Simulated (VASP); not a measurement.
Write the native input for VASP 6.6.1 that does the following.

```
Task                   : single point
Functional             : r2SCAN
Potentials or basis    : VASP PAW PBE potentials, release 64 (As, Al)
Cutoff                 : 550 eV
k mesh                 : 8 × 8 × 8
Occupations            : fermi-dirac, width 0.05 eV
Spin                   : no spin polarisation
Dipole correction      : no
Further INCAR settings : ALGO = Normal; EDIFF = 1e-06; NBANDS = 11
```

AlAs:

```xyz
2
Lattice="0.0000 2.8859 2.8859 2.8859 0.0000 2.8859 2.8859 2.8859 0.0000" Properties=species:S:1:pos:R:3 pbc="T T T"
As    4.3289    4.3289    4.3289
Al    0.0000    0.0000    0.0000
```

These files were run (other wordings do the same):

POSCAR

```
AlAs
1.0
    0.0000000000      2.8859121326      2.8859121326
    2.8859121326      0.0000000000      2.8859121326
    2.8859121326      2.8859121326      0.0000000000
As Al
1 1
Direct
    0.7500000000      0.7500000000      0.7500000000
    0.0000000000      0.0000000000      0.0000000000
```

INCAR.step1

```
PREC = Accurate
ENCUT = 550
ISMEAR = -1
SIGMA = 0.05
LREAL = F
LASPH = T
NELM = 120
NBANDS = 11
GGA = PE
ALGO = Normal
EDIFF = 1E-5
LWAVE = T
LCHARG = F
GGA_COMPAT = F
```

INCAR.step2

```
PREC = Accurate
ENCUT = 550
EDIFF = 1E-6
ISMEAR = -1
SIGMA = 0.05
LREAL = F
LASPH = T
NELM = 120
ALGO = Normal
ISIF = 2
LWAVE = F
LCHARG = F
METAGGA = R2SCAN
LMIXTAU = T
NBANDS = 11
ISTART = 1
GGA_COMPAT = F
```

KPOINTS

```
regular mesh
0
Gamma
  8 8 8
```

Potentials or basis: VASP PAW PBE potentials, release 64 (As, Al).

Command:

```console
$ cat potpaw_PBE.64/As/POTCAR potpaw_PBE.64/Al/POTCAR > POTCAR
$ cp INCAR.step1 INCAR
$ mpirun -np 1 vasp_std > vasp.out
$ cp INCAR.step2 INCAR
$ mpirun -np 1 vasp_std > vasp.out
```

Results of the run:

```
Pressure               : -3.4 GPa
Band gap on the k mesh : 1.88 eV, indirect (least direct gap 2.21 eV)
```

Caveat: the PAW data sets were made with another functional, which shifts forces and pressure a little.

Wall time 25 s on 1 thread of Intel(R) Xeon(R) 6975P-C (Granite Rapids), on a shared host, peak memory 0.18 GiB.
